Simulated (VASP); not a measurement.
Write the native input for VASP 6.6.1 that does the following.

```yaml
Task: single point
Functional: PBE
Potentials_or_basis: VASP PAW PBE potentials, release 64 (In_d, Sb, N)
Cutoff: 600 eV
k_mesh: 3 × 3 × 2
Occupations: gaussian, width 0.15 eV
Spin: no spin polarisation
Dipole_correction: no
Further_INCAR_settings: ALGO = Normal; EDIFF = 1e-06; NBANDS = 32
```

The structure of In2SbN3 lies in POSCAR:

```
In2SbN3
1.0
    3.6517098032      0.0000000026      0.0000000000
   -1.8258549038      3.1624734555      0.0000000000
    0.0000000000      0.0000000000      9.6621905189
In Sb N
2 1 3
Direct
    0.6666666667      0.3333333333      0.3183072462
    0.6666666667      0.3333333333      0.6816927538
    0.0000000000      0.0000000000      0.0000000000
    0.0000000000      0.0000000000      0.5000000000
    0.3333333333      0.6666666667      0.0000000000
    0.3333333333      0.6666666667      0.5000000000
```

The cell was generated, and may not be a known phase.

The input as run:

INCAR

```
ALGO = Normal
EDIFF = 1E-6
ENCUT = 600
GGA = PE
GGA_COMPAT = F
ISIF = 2
ISMEAR = 0
LASPH = T
LCHARG = F
LREAL = F
LWAVE = F
NBANDS = 32
NELM = 120
PREC = Accurate
SIGMA = 0.15
```

KPOINTS

```
k-points
0
Gamma
  3 3 2
```

Potentials or basis: VASP PAW PBE potentials, release 64 (In_d, Sb, N).

Run with:

```sh
$ cat potpaw_PBE.64/In_d/POTCAR potpaw_PBE.64/Sb/POTCAR potpaw_PBE.64/N/POTCAR > POTCAR
$ mpirun -np 1 vasp_std > vasp.out
```

It gave:

| Item | Value |
| --- | --- |
| Pressure | 0.2 GPa |
| Largest force | 0.010 eV/Å |
| Band gap on the k mesh | zero (bands 23 and 24 overlap by 0.87 eV) |

Caveat: the k points lie up to 0.66 Å⁻¹ apart, too coarse for converged energies and pressures of a metal; spin-orbit coupling is left out, which moves the levels of the heavy elements.

It took 41 s on 1 thread of Intel(R) Xeon(R) Processor (Emerald Rapids) (shared host), peak memory 0.26 GiB.
